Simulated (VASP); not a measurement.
# PbSe (I4mm) in VASP: notebook, part 2 of 3

VASP 6.6.1. Earlier steps stand in the parts before.

## 3. Single point, PBE+D3(BJ)

INCAR reads:

```
SYSTEM = PbSe
ALGO = Normal
EDIFF = 1E-6
ENCUT = 520
GGA = PE
ISIF = 2
ISMEAR = 0
IVDW = 12
LASPH = .True.
LCHARG = .False.
LREAL = .False.
LWAVE = .False.
NBANDS = 17
NELM = 80
PREC = Accurate
SIGMA = 0.03
```

KPOINTS reads:

```
k-points
0
Gamma
  10 10 10
  0 0 0
```

POSCAR reads:

```
PbSe
1.0
    0.0000000000      3.0621500000      3.0621500000
    3.0621500000      0.0000000000      3.0621500000
    3.0621500000      3.0621500000      0.0000000000
Pb Se
1 1
Direct
   -0.0367388926     -0.0367388926      0.0367388926
    0.5000000000      0.5000000000      0.5000000000
```

Potentials or basis: VASP PAW PBE potentials, release 64 (Pb_d, Se).

Launch:

```
> cat potpaw_PBE.64/Pb_d/POTCAR potpaw_PBE.64/Se/POTCAR > POTCAR
> mpirun -np 1 vasp_std > vasp.out
```

OUTCAR:

```text
SYSTEM = PbSe
   EDIFF = 1E-6
   ENCUT = 520
   GGA = PE
   ISIF = 2
   ISMEAR = 0
   IVDW = 12
   LASPH = .True.
   LREAL = .False.
   NELM = 80
   PREC = Accurate
 IVDW          = 12

 ion  position               nearest neighbor table
   1  0.963  0.963  0.037-   2 2.84   2 3.07   2 3.07   2 3.07   2 3.07   2 3.29
   2  0.500  0.500  0.500-   1 2.84   1 3.07   1 3.07   1 3.07   1 3.07   1 3.29

  LATTYP: Found a face centered cubic cell.
 ALAT       =     6.1243000000

  Lattice vectors:

 A1 = (   0.0000000000,   3.0621500000,   3.0621500000)
 A2 = (   3.0621500000,   0.0000000000,   3.0621500000)
 A3 = (   3.0621500000,   3.0621500000,   0.0000000000)

Analysis of symmetry for initial positions (statically):
=====================================================================
 Subroutine PRICEL returns:
 Original cell was already a primitive cell.

 Routine SETGRP: Setting up the symmetry group for a
 face centered cubic supercell.

 Subroutine GETGRP returns: Found  8 space group operations
 (whereof  8 operations were pure point group operations)
 out of a pool of 48 trial point group operations.

The static configuration has the point symmetry C_4v.

Analysis of symmetry for dynamics (positions and initial velocities):
=====================================================================
 Subroutine PRICEL returns:
 Original cell was already a primitive cell.

 Routine SETGRP: Setting up the symmetry group for a
 face centered cubic supercell.

 Subroutine GETGRP returns: Found  8 space group operations
 (whereof  8 operations were pure point group operations)
 out of a pool of 48 trial point group operations.

The dynamic configuration has the point symmetry C_4v.

 Subroutine INISYM returns: Found  8 space group operations
 (whereof  8 operations are pure point group operations),
 and found     1 'primitive' translations

----------------------------------------------------------------------------------------

                                     Primitive cell

  volume of cell :      57.4261

  direct lattice vectors                    reciprocal lattice vectors
     0.000000000  3.062150000  3.062150000    -0.163283967  0.163283967  0.163283967
     3.062150000  0.000000000  3.062150000     0.163283967 -0.163283967  0.163283967
     3.062150000  3.062150000  0.000000000     0.163283967  0.163283967 -0.163283967

  length of vectors
     4.330534060  4.330534060  4.330534060     0.282816127  0.282816127  0.282816127

  position of ions in fractional coordinates (direct lattice)
     0.963261107  0.963261107  0.036738893
     0.500000000  0.500000000  0.500000000

  ion indices of the primitive-cell ions
   primitive index   ion index
                 1           1
                 2           2

----------------------------------------------------------------------------------------

 KPOINTS: k-points

Automatic generation of k-mesh.
 Grid dimensions read from file:
 generate k-points for:   10   10   10

 Generating k-lattice:

  Cartesian coordinates                     Fractional coordinates (reciprocal lattice)
    -0.016328397  0.016328397  0.016328397     0.100000000  0.000000000  0.000000000
     0.016328397 -0.016328397  0.016328397     0.000000000  0.100000000  0.000000000
     0.016328397  0.016328397 -0.016328397     0.000000000  0.000000000  0.100000000

  Length of vectors
     0.028281613  0.028281613  0.028281613

  Shift w.r.t. Gamma in fractional coordinates (k-lattice)
     0.000000000  0.000000000  0.000000000

 Subroutine IBZKPT returns following result:
 ===========================================

 Found    102 irreducible k-points:

 Following reciprocal coordinates:
            Coordinates               Weight
  0.000000  0.000000  0.000000      1.000000
  0.100000  0.000000  0.000000      8.000000
  0.200000  0.000000  0.000000      8.000000
  0.300000  0.000000  0.000000      8.000000
  0.400000  0.000000  0.000000      8.000000
  0.500000  0.000000  0.000000      4.000000
[... 16 lines left out ...]
 -0.100000  0.100000  0.000000      4.000000
  0.000000 -0.100000  0.100000      8.000000
 [... further k-points ...]
   k-points           NKPTS =    102   k-points in BZ     NKDIM =    102   number of bands    NBANDS=     17
   number of dos      NEDOS =    301   number of ions     NIONS =      2
   total plane-waves  NPLWV =  32768
   dimension x,y,z NGX =    32 NGY =   32 NGZ =   32
   dimension x,y,z NGXF=    64 NGYF=   64 NGZF=   64
   ions per type =               1   1
   NGX,Y,Z   is equivalent  to a cutoff of  12.28, 12.28, 12.28 a.u.
   NGXF,Y,Z  is equivalent  to a cutoff of  24.57, 24.57, 24.57 a.u.
 SYSTEM =  PbSe
   PREC   = accura    normal or accurate (medium, high low for compatibility)
   ISTART =      0    job   : 0-new  1-cont  2-samecut
   ICHARG =      2    charge: 1-file 2-atom 10-const
   ISPIN  =      1    spin polarized calculation?
   LNONCOLLINEAR =      F non collinear calculations
   LSORBIT =      F    spin-orbit coupling
   LASPH  =      T    aspherical Exc in radial PAW
   ENCUT  =  520.0 eV  38.22 Ry    6.18 a.u.   8.05  8.05  8.05*2*pi/ulx,y,z
   NELM   =     80;   NELMIN=  2; NELMDL= -5     # of ELM steps
   EDIFF  = 0.1E-05   stopping-criterion for ELM
   LREAL  =      F    real-space projection
   EDIFFG = 0.1E-04   stopping-criterion for IOM
   NSW    =      0    number of steps for IOM
   IBRION =     -1    ionic relax: 0-MD 1-quasi-New 2-CG
   NFREE  =      0    steps in history (QN), initial steepest desc. (CG)
   ISIF   =      2    stress and relaxation
   ISYM   =      2    0-nonsym 1-usesym 2-fastsym
   POTIM  = 0.5000    time-step for ionic-motion
   TEBEG  =    0.0;   TEEND  =   0.0 temperature during run
   PSTRESS=    0.0 pullay stress
   NELECT =      20.0000    total number of electrons
   NUPDOWN=      -1.0000    fix difference up-down
   EMIN   =  10.00;   EMAX   =-10.00  energy-range for DOS
   EFERMI =   0.00;   METHOD = LEGACY
   ISMEAR =     0;   SIGMA  =   0.03  broadening in eV -4-tet -1-fermi 0-gaus
   EFERMI_NEDOS =   21; number of points for ismear=-14 and -15
   IALGO  =     38    algorithm
   IMIX   =      4    mixing-type and parameters
     AMIX     =   0.40;   BMIX     =  1.00
     AMIX_MAG =   1.60;   BMIX_MAG =  1.00
  volume/ion in A,a.u.               =      28.71       193.77
  Fermi-wavevector in a.u.,A,eV,Ry     =   1.151812  2.176610 18.050462  1.326672
  Thomas-Fermi vector in A             =   2.288467
   LORBIT       =      0    0 simple, 1 ext, 2 COOP (PROOUT), +10 PAW based schemes
   GGA     = PE    functional components
   LHFCALC =     F    Hartree Fock is set to
   AEXX    =    0.0000 exact exchange contribution
   IVDW    =    12    specifies the selected vdW correction
   LEPSILON=     F    determine dielectric tensor
   LRPA    =     F    only Hartree local field effects (RPA)
 non-spin polarized calculation
 Gauss-broadening in eV      SIGMA  =   0.03
  energy-cutoff  :      520.00
  volume of cell :       57.43
 maximum number of plane-waves:      1572
   NGX = 17   NGY = 17   NGZ = 17

 number of electron      20.0000003 magnetization

 Free energy of the ion-electron system (eV)
  ---------------------------------------------------
  ext. energy  EPLUGINS =         0.00000000
  ---------------------------------------------------
  free energy    TOTEN  =        -8.15332249 eV

  energy without entropy =       -8.15332249  energy(sigma->0) =       -8.15332249

 E-fermi :   4.9998     XC(G=0):  -9.5122

 val. band max:        4.8483115899   @ k =   0.5000   0.0000   0.0000
 cond. band min:       5.5901923156   @ k =   0.5000   0.0000   0.0000
 fundamental gap:      0.7418807257
 Fermi energy:         4.9998090395

 k-point     1 :       0.0000    0.0000    0.0000
  band No.  band energies     occupation
      1     -11.7621      2.00000
      2     -11.7585      2.00000
      3     -11.7573      2.00000
      4     -11.7529      2.00000
      5     -11.7529      2.00000
      6      -8.5898      2.00000
[... 9 lines left out ...]
     16      11.8557      0.00000
     17      13.2292      0.00000
[... 441 lines left out ...]
 k-point    24 :       0.0000   -0.1000    0.1000
  band No.  band energies     occupation
      1     -11.7674      2.00000
      2     -11.7604      2.00000
      3     -11.7602      2.00000
      4     -11.7499      2.00000
      5     -11.7429      2.00000
      6      -8.3881      2.00000
[... 9 lines left out ...]
     16      12.5479      0.00000
     17      14.0998      0.00000

 [... further k-points ...]

------------------------ aborting loop because EDIFF is reached ----------------------------------------

 Edisp (eV)   -0.73568

 E8    (eV) :    -0.3433

  FORCE on cell =-STRESS in cart. coord.  units (eV):
  Direction    XX          YY          ZZ          XY          YZ          ZX
  --------------------------------------------------------------------------------------
  -------------------------------------------------------------------------------------
  Total       0.08761     0.08761     0.87936     0.00000     0.00000     0.00000
  in kB       2.44442     2.44442    24.53405     0.00000     0.00000     0.00000
  external pressure =        9.81 kB  Pullay stress =        0.00 kB

 VOLUME and BASIS-vectors are now :
 -----------------------------------------------------------------------------
  energy-cutoff  :      520.00
  volume of cell :       57.43
      direct lattice vectors                 reciprocal lattice vectors
     0.000000000  3.062150000  3.062150000    -0.163283967  0.163283967  0.163283967
     3.062150000  0.000000000  3.062150000     0.163283967 -0.163283967  0.163283967
     3.062150000  3.062150000  0.000000000     0.163283967  0.163283967 -0.163283967

 POSITION                                       TOTAL-FORCE (eV/Angst)
 -----------------------------------------------------------------------------------
      3.06215      3.06215      5.89930         0.000000      0.000000      0.302469
      3.06215      3.06215      3.06215         0.000000      0.000000     -0.302469
 -----------------------------------------------------------------------------------
    total drift:                                0.000000      0.000000     -0.000347

  FREE ENERGIE OF THE ION-ELECTRON SYSTEM (eV)
  ---------------------------------------------------
  free  energy   TOTEN  =        -8.8890064016 eV

  energy  without entropy=       -8.8890064016  energy(sigma->0) =       -8.88900640
```

Run time: 24 s. Hardware: 1 thread of Intel Xeon 6975P-C (Granite Rapids), shared host; peak memory 0.25 GiB.

What came out:

```yaml
Free_energy: -8.8890 eV
Pressure: 1.0 GPa
Largest_force: 0.302 eV/Å
Band_gap_on_the_k_mesh: 0.74 eV
Dispersion_energy_per_atom: -0.368 eV
```

Forces in eV/Å, atoms in the order of the input:
```
Pb   0.000  0.000  0.302
Se   0.000  0.000 -0.302
```

Stress tensor (GPa, compression positive):
```
0.24 0.00 0.00
0.00 0.24 0.00
0.00 0.00 2.45
```

Levels at points of the mesh, in eV from the valence-band top:
```
           k point  band 7  band 8  band 9  band 10  band 11  band 12  band 13  band 14
(0.00, 0.00, 0.00)   -6.06   -1.76   -1.64    -1.64     4.61     4.61     5.01     6.72
(0.50, 0.00, 0.00)   -8.56   -1.46   -1.30     0.00     0.74     1.95     2.15     8.62
(0.50, 0.50, 0.00)   -7.43   -4.52   -3.04    -3.04     3.90     5.83     5.83     6.34
(0.00, 0.50, 0.50)   -7.17   -4.77   -3.01    -2.98     3.53     5.96     6.16     6.23
```

Caveat: the cell differs from its parent crystal (all Pb atoms moved +0.225 Å, as atom 1 towards its neighbour atom 2 (Se) at 3.062 Å); spin-orbit coupling is left out, which moves the levels of the heavy elements.

## 4. Single point, PBE+D3(BJ)

INCAR reads:

```
SYSTEM = PbSe
PREC = Accurate ; ENCUT = 520
EDIFF = 1E-7 ; ISMEAR = 0
SIGMA = 0.03 ; LREAL = .FALSE.
LASPH = .TRUE. ; NELM = 60
ALGO = Normal ; ISIF = 2
LWAVE = .FALSE. ; LCHARG = .FALSE.
GGA = PE ; IVDW = 12
NBANDS = 17
```

KPOINTS reads:

```
regular mesh
0
G
  10 10 10
  0 0 0
```

Changes to POSCAR since step 3:

```diff
@@ -8,3 +8,3 @@
 Direct
-   -0.0367388926     -0.0367388926      0.0367388926
+    0.0244925951      0.0244925951     -0.0244925951
     0.5000000000      0.5000000000      0.5000000000
```

Launch:

```
> cat potpaw_PBE.64/Pb_d/POTCAR potpaw_PBE.64/Se/POTCAR > POTCAR
> mpirun -np 1 vasp_std > vasp.out
```

Run time: 28 s. Hardware: 1 thread of Intel Xeon 6975P-C (Granite Rapids), shared host; peak memory 0.25 GiB.

It converged, with:

- Free energy: -8.9053 eV
- Pressure: 0.6 GPa
- Largest force: 0.145 eV/Å
- Band gap on the k mesh: 0.54 eV
- Dispersion energy per atom: -0.368 eV

Forces in eV/Å, atoms in the order of the input:
```
Pb   0.000  0.000 -0.145
Se   0.000  0.000  0.145
```

Stress tensor (GPa, compression positive):
```
0.23 0.00 0.00
0.00 0.23 0.00
0.00 0.00 1.20
```

Levels at points of the mesh, in eV from the valence-band top:
| k point | band 6 | band 7 | band 8 | band 9 | band 10 | band 11 | band 12 | band 13 | band 14 | band 15 |
| --- | --- | --- | --- | --- | --- | --- | --- | --- | --- | --- |
| (0.00, 0.00, 0.00) | -13.50 | -6.17 | -1.80 | -1.75 | -1.75 | 4.68 | 4.68 | 4.86 | 6.63 | 6.77 |
| (0.50, 0.00, 0.00) | -12.43 | -8.67 | -1.44 | -1.37 | 0.00 | 0.54 | 1.83 | 1.93 | 8.60 | 10.27 |
| (0.50, 0.50, 0.00) | -12.04 | -7.38 | -4.74 | -3.12 | -3.12 | 3.81 | 5.73 | 5.73 | 6.20 | 11.37 |
| (0.00, 0.50, 0.50) | -12.07 | -7.26 | -4.86 | -3.11 | -3.09 | 3.63 | 5.79 | 5.89 | 6.15 | 11.36 |

Caveat: the cell differs from its parent crystal (all Pb atoms moved -0.150 Å, as atom 1 towards its neighbour atom 2 (Se) at 3.062 Å); spin-orbit coupling is left out, which moves the levels of the heavy elements.

[end of part 2 of 3]
